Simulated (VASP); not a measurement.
Set up this calculation in VASP 6.6.1, as the native input.

- Task: single point
- Functional: PBEsol
- Potentials or basis: VASP PAW PBE potentials, release 64 (In_d, Ga_d, As)
- Cutoff: 500 eV
- k mesh: 8 × 8 × 6
- Occupations: gaussian, width 0.15 eV
- Spin: no spin polarisation
- Dipole correction: no
- Further INCAR settings: ALGO = Normal; EDIFF = 1e-06; NBANDS = 26

The structure of InGaAs2 lies in POSCAR:

```
InGaAs2
1.0
    4.0277212093      0.3822351250     -0.0533884440
    0.3822351250      4.5546206328     -0.4565293166
   -0.0760609110     -0.6504035919      5.9084792868
In Ga As
1 1 2
Direct
    0.0053942915     -0.0659706593      0.5383919807
    0.5635745200      0.6845181989      0.0197111269
    0.4655762510     -0.0666189404      0.6943329017
   -0.0345450625      0.4480714008      0.2475639907
```

This cell differs from its parent crystal: atoms moved at random and the cell strained at random.

The input as run:

INCAR

```
PREC = Accurate
ENCUT = 500
EDIFF = 1E-6
ISMEAR = 0
SIGMA = 0.15
LREAL = F
LASPH = T
NELM = 120
ALGO = Normal
ISIF = 2
LWAVE = F
LCHARG = F
GGA = PS
NBANDS = 26
GGA_COMPAT = F
```

KPOINTS

```
regular mesh
0
Gamma
  8 8 6
```

Potentials or basis: VASP PAW PBE potentials, release 64 (In_d, Ga_d, As).

Launch:

```sh
$ cat potpaw_PBE.64/In_d/POTCAR potpaw_PBE.64/Ga_d/POTCAR potpaw_PBE.64/As/POTCAR > POTCAR
$ mpirun -np 1 vasp_std > vasp.out
```

It gave:

```
Pressure               : 12.2 GPa
Largest force          : 10.027 eV/Å
Band gap on the k mesh : zero (bands 18 and 19 overlap by 0.93 eV)
```

Caveat: the cell differs from its parent crystal (atoms moved at random and the cell strained at random); the stress differs along the axes, from -3 to 31 GPa; the PAW data sets were made with another functional, which shifts forces and pressure a little; spin-orbit coupling is left out, which moves the levels of the heavy elements.

Run time: 14 min on 1 thread of Oxide Virtual Turin-like Processor, on a shared host, peak memory 0.59 GiB.
